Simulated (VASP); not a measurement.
A run of VASP 6.6.1 is set up as follows.

The input INCAR:

```
PREC = Accurate
ENCUT = 520
EDIFF = 1E-6
ISMEAR = -1
SIGMA = 0.01
LREAL = Auto
LASPH = True
NELM = 200
ALGO = Normal
ISIF = 2
LWAVE = False
LCHARG = False
ISPIN = 2
MAGMOM = 0 -0.01 -0.02 0 0 0 0 0 0 0 0 0 0.03 0 -0.01 0.01 -0.02 0.02 -0.02 0 0 -0.01 0 0 0 0.03 0 0 0 0 0.02 0 0 0 0.65
LORBIT = 11
NUPDOWN = 1.0
GGA = CA
NBANDS = 119
NELECT = 183.0
GGA_COMPAT = False
```

KPOINTS

```
Automatic mesh
0
Gamma
  1 1 1
  0.25 0.25 0.25
```

POSCAR

```
Si12CO22
1.0
   -2.5104095144      4.3481568267      5.5092742089
    5.0208190287      0.0000000000      5.5092742089
    5.0208190287      8.6963136534      0.0000000000
Si O C
12 22 1
Direct
    0.4063552390      0.9238146516      0.0438992210
    0.9382040103      0.4284137908      0.2625395094
   -0.0018894175      0.0003517277      0.2642717079
    0.5060557871      0.5099649320      0.0034496139
    0.0829947428      0.5759377583      0.4548247380
    0.5830349995      0.0819057041      0.2047863499
    0.4038491678      0.9285375319      0.5365482178
    0.9111500859      0.4298833067      0.7788995030
   -0.0059009960     -0.0006560682      0.7648336516
    0.4877117359      0.4861283898      0.5228291039
    0.1195826483      0.5691753885      0.9265213831
    0.5849043886      0.0694966002      0.7117568162
    0.0756607901      0.4927210622      0.3241073839
    0.5665987826      0.9641804514      0.1008755171
    0.0479260625      0.8169487200      0.3984532713
    0.5459408918      0.3143182383      0.1334983183
    0.1847895947      0.0310451364      0.1277576321
    0.2989227168      0.4790060357      0.4801907833
    0.8083151452      1.0021087670      0.2233719993
    0.4248590687      0.6901883579      0.0821999421
    0.4278481965      0.0378295804      0.3630055519
    0.9867994741      0.4735209607      0.0889896142
    0.0875466704      0.4860788460      0.8081276876
    0.5543574495      0.9804599340      0.5957701660
    0.0487167797      0.8061474817      0.8951854569
    0.5390298171      0.3079583425      0.6600156872
    0.1782028842      0.0077690532      0.6199636420
    0.7047084739      0.5344584767      0.8740841248
    0.3463516085      0.4974943478      0.9315798281
    0.8106835215      0.9829104625      0.7202253323
    0.4577075558      0.6923242387      0.5576861857
    0.9387935174      0.1931480587      0.8248003451
    0.4313342559      0.0157569567      0.8704112750
    0.9178975505      0.5162622514      0.6041812103
    0.6932465230      0.4542177726      0.3624883556
```

Potentials or basis: VASP PAW LDA potentials, release 64 (Si, O, C).

Run with:

```bash
$ cat potpaw_LDA.64/Si/POTCAR potpaw_LDA.64/O/POTCAR potpaw_LDA.64/C/POTCAR > POTCAR
$ mpirun -np 1 vasp_std > vasp.out
```

**Question.** Estimate the largest force.

**Answer.** 0.376 eV/Å.

Forces in eV/Å, atoms in the order of the input:
```
Si  -0.022 -0.009  0.012
Si   0.246 -0.146  0.082
Si  -0.189 -0.093 -0.213
Si   0.011  0.031 -0.010
Si  -0.082 -0.038 -0.031
Si  -0.018  0.024  0.031
Si   0.013 -0.029  0.020
Si   0.021 -0.023  0.019
Si   0.005  0.013 -0.022
Si  -0.013  0.064 -0.071
Si  -0.005  0.045 -0.067
Si  -0.022 -0.012  0.009
O    0.253  0.085 -0.059
O    0.333 -0.093 -0.119
O   -0.205 -0.236 -0.077
O   -0.159 -0.163 -0.065
O   -0.085  0.212 -0.161
O    0.251  0.032  0.125
O    0.182  0.018  0.068
O   -0.119 -0.247  0.182
O   -0.199  0.216  0.107
O   -0.096  0.090  0.297
O    0.262  0.013 -0.169
O    0.253 -0.024 -0.148
O   -0.254 -0.255 -0.033
O   -0.187 -0.193 -0.136
O   -0.080  0.254 -0.079
O   -0.142  0.126 -0.196
O    0.286  0.100  0.033
O    0.269  0.057  0.093
O   -0.011 -0.210  0.000
O   -0.120 -0.272  0.116
O   -0.137  0.222  0.134
O   -0.131  0.281  0.212
C   -0.111  0.158  0.117
```

Caveat: the k points lie up to 0.92 Å⁻¹ apart, too coarse for converged energies, forces and pressures; the cell carries a net charge on a neutralising background, which shifts energy and pressure; the total moment is fixed, so each spin has its own Fermi level and the state may be an excited one.

Timing: the LDA single point behind this (35 atoms in its input) took 1.9 min of wall time on one MPI rank of virtual AMD Turin. The host was shared with other jobs, which can slow a run.
